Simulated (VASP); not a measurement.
# S in VASP: a series of runs, part 3 of 3

VASP 6.6.1.

## 6. Single point, PBE+D3(BJ)

This run uses another cell than the first one.

Input file INCAR:

```
SYSTEM = S
  PREC = Accurate
  ENCUT = 520
  EDIFF = 1E-7
  ISMEAR = 0
  SIGMA = 0.1
  LREAL = .FALSE.
  LASPH = .TRUE.
  NELM = 80
  ALGO = Normal
  ISIF = 2
  LWAVE = .FALSE.
  LCHARG = .FALSE.
  LDIPOL = .TRUE.
  IDIPOL = 3
  DIPOL = 0.5 0.5 0.292
  GGA = PE
  IVDW = 12
  NBANDS = 20
```

Input file KPOINTS:

```
regular mesh
0
G
  18 18 1
  0 0 0
```

Input file POSCAR:

```
S
1.0
    3.3413740227     -0.0000002559      0.0000000000
   -1.6706867898      2.8937149152      0.0000000000
    0.0000000000      0.0000000000     34.2334456000
S
4
Direct
    0.6666666667      0.3333333333      0.2710004352
    0.3333333333      0.6666666667      0.2266365513
    0.0000000000      0.0000000000      0.3132235495
    0.3333333333      0.6666666667      0.3575874335
```

Potentials or basis: VASP PAW PBE potentials, release 64 (S).

Started as:

```console
$ cat potpaw_PBE.64/S/POTCAR > POTCAR
$ mpirun -np 1 vasp_std > vasp.out
```

OUTCAR:

```text
SYSTEM = S
   PREC = Accurate
   ENCUT = 520
   EDIFF = 1E-7
   ISMEAR = 0
   LREAL = .FALSE.
   LASPH = .TRUE.
   NELM = 80
   ISIF = 2
   GGA = PE
   IVDW = 12
 IVDW          = 12

 ion  position               nearest neighbor table
   1  0.667  0.333  0.271-   3 2.41   3 2.41   3 2.41   2 2.46   2 2.46   2 2.46
   2  0.333  0.667  0.227-   1 2.46   1 2.46   1 2.46
   3  0.000  0.000  0.313-   1 2.41   1 2.41   1 2.41   4 2.46   4 2.46   4 2.46
   4  0.333  0.667  0.358-   3 2.46   3 2.46   3 2.46

  LATTYP: Found a hexagonal cell.
 ALAT       =     3.3413740227
 C/A-ratio  =    10.2453198497

  Lattice vectors:

 A1 = (   3.3413740227,  -0.0000002559,   0.0000000000)
 A2 = (  -1.6706867898,   2.8937149152,   0.0000000000)
 A3 = (   0.0000000000,   0.0000000000,  34.2334456000)

Analysis of symmetry for initial positions (statically):
=====================================================================
 Subroutine PRICEL returns:
 Original cell was already a primitive cell.

 Routine SETGRP: Setting up the symmetry group for a
 hexagonal supercell.

 Subroutine GETGRP returns: Found 12 space group operations
 (whereof  6 operations were pure point group operations)
[... 183 lines left out ...]
  band No.  band energies     occupation
      1     -20.9062      2.00000
      2     -18.3607      2.00000
      3     -15.4351      2.00000
      4     -12.1834      2.00000
      5      -6.9576      2.00000
      6      -6.5592      2.00000
[... 541 lines left out ...]
     19       5.4124      0.00000
     20       5.5742      0.00000

 [... further k-points ...]

------------------------ aborting loop because EDIFF is reached ----------------------------------------

 vacuum level on the upper side and lower side of the slab       (xc-potential included)        -0.009        -0.009

 Edisp (eV)   -1.12953

 E8    (eV) :    -0.4319

  FORCE on cell =-STRESS in cart. coord.  units (eV):
  Direction    XX          YY          ZZ          XY          YZ          ZX
  --------------------------------------------------------------------------------------
  -------------------------------------------------------------------------------------
  Total      -0.53274    -0.53274     0.40158     0.00000     0.00000     0.00000
  in kB      -2.57864    -2.57864     1.94382     0.00000     0.00000     0.00000
  external pressure =       -1.07 kB  Pullay stress =        0.00 kB

 VOLUME and BASIS-vectors are now :
 -----------------------------------------------------------------------------
  energy-cutoff  :      520.00
  volume of cell :      331.00
      direct lattice vectors                 reciprocal lattice vectors
     3.341374023 -0.000000256  0.000000000     0.299278093  0.172788257  0.000000000
    -1.670686790  2.893714915  0.000000000     0.000000026  0.345576559  0.000000000
     0.000000000  0.000000000 34.233445600     0.000000000  0.000000000  0.029211199

 POSITION                                       TOTAL-FORCE (eV/Angst)
 -----------------------------------------------------------------------------------
      1.67069      0.96457      9.27728        -0.000000      0.000000      0.034221
      0.00000      1.92914      7.75855         0.000000     -0.000000     -0.106350
      0.00000      0.00000     10.72272         0.000000      0.000000     -0.034221
      0.00000      1.92914     12.24145         0.000000     -0.000000      0.106350
 -----------------------------------------------------------------------------------
    total drift:                               -0.000000     -0.000000      0.000014

  FREE ENERGIE OF THE ION-ELECTRON SYSTEM (eV)
  ---------------------------------------------------
  free  energy   TOTEN  =       -14.3379796373 eV

  energy  without entropy=      -14.3243079567  energy(sigma->0) =      -14.33114380

 vacuum level on the upper side and lower side of the slab         2.529         2.530
```

OSZICAR:

```text
N       E                     dE             d eps       ncg     rms          rms(c)
DAV:   1     0.205870014108E+03    0.20587E+03   -0.77229E+03  1480   0.854E+02
DAV:   2     0.167265702664E+02   -0.18914E+03   -0.17980E+03  2448   0.161E+02
DAV:   3    -0.127965087093E+02   -0.29523E+02   -0.29269E+02  2052   0.779E+01
[... 21 lines left out ...]
DAV:  25    -0.132084512309E+02   -0.17223E-05   -0.93885E-08  1588   0.143E-03    0.149E-03
DAV:  26    -0.132084525675E+02   -0.13366E-05   -0.97210E-08  1500   0.141E-03    0.199E-03
DAV:  27    -0.132084528474E+02   -0.27997E-06   -0.14407E-08  1152   0.718E-04    0.199E-03
DAV:  28    -0.132084530260E+02   -0.17860E-06   -0.54868E-09  1208   0.428E-04    0.159E-03
DAV:  29    -0.132084530620E+02   -0.35951E-07   -0.11580E-08  1064   0.523E-04
   1 F= -.14337980E+02 E0= -.14331144E+02  d E =-.136717E-01
```

Wall time 7.6 min (1 thread of Intel Xeon Platinum 8259CL at 2.50GHz (Skylake/Cascade Lake), shared host); peak memory 0.56 GiB.

What came out:

| Item | Value |
| --- | --- |
| Free energy | -14.3380 eV |
| Largest force | 0.106 eV/Å |
| Band gap on the k mesh | zero (bands 12 and 13 overlap by 0.70 eV) |
| Dispersion energy per atom | -0.282 eV |

Forces in eV/Å, atoms in the order of the input:
```
S    0.000  0.000  0.034
S    0.000  0.000 -0.106
S    0.000  0.000 -0.034
S    0.000  0.000  0.106
```

Levels at points of the mesh, in eV from the Fermi level:
| k point | band 9 | band 10 | band 11 | band 12 | band 13 | band 14 | band 15 | band 16 |
| --- | --- | --- | --- | --- | --- | --- | --- | --- |
| (0.00, 0.00, 0.00) | -2.15 | -1.99 | -0.28 | -0.28 | -0.19 | 1.42 | 1.45 | 1.45 |
| (0.50, 0.00, 0.00) | -3.22 | -3.09 | -0.98 | -0.63 | -0.31 | 2.50 | 2.58 | 3.21 |

## 7. Overview

| cell | k mesh | gap on the mesh (eV) | largest force (eV/Å) |
| --- | --- | --- | --- |
| a = 3.317, b = 3.317, c = 20.000 Å, angles 90.0, 90.0, 120.0°, 4 atoms, atomic positions A | 6 × 6 × 1 | none | 1.13 |
| a = 3.341, b = 3.341, c = 34.233 Å, angles 90.0, 90.0, 120.0°, 4 atoms, atomic positions B | 6 × 6 × 1 | none | 0.01 |
| a = 3.293, b = 3.293, c = 34.233 Å, angles 90.0, 90.0, 120.0°, 4 atoms, atomic positions C | 18 × 18 × 1 | none | 0.01 |
| a = 3.341, b = 3.341, c = 34.233 Å, angles 90.0, 90.0, 120.0°, 4 atoms, atomic positions B | 18 × 18 × 1 | none | 0.11 |

Alike in all rows: task single point; level PBE+D3(BJ); potentials or basis VASP PAW PBE potentials, release 64 (S); no spin polarisation; cutoff (eV) 520; smearing gaussian 0.1 eV.

Caveats: some runs use coarse meshes.

Absolute energies hang on the potentials; compare differences alone.
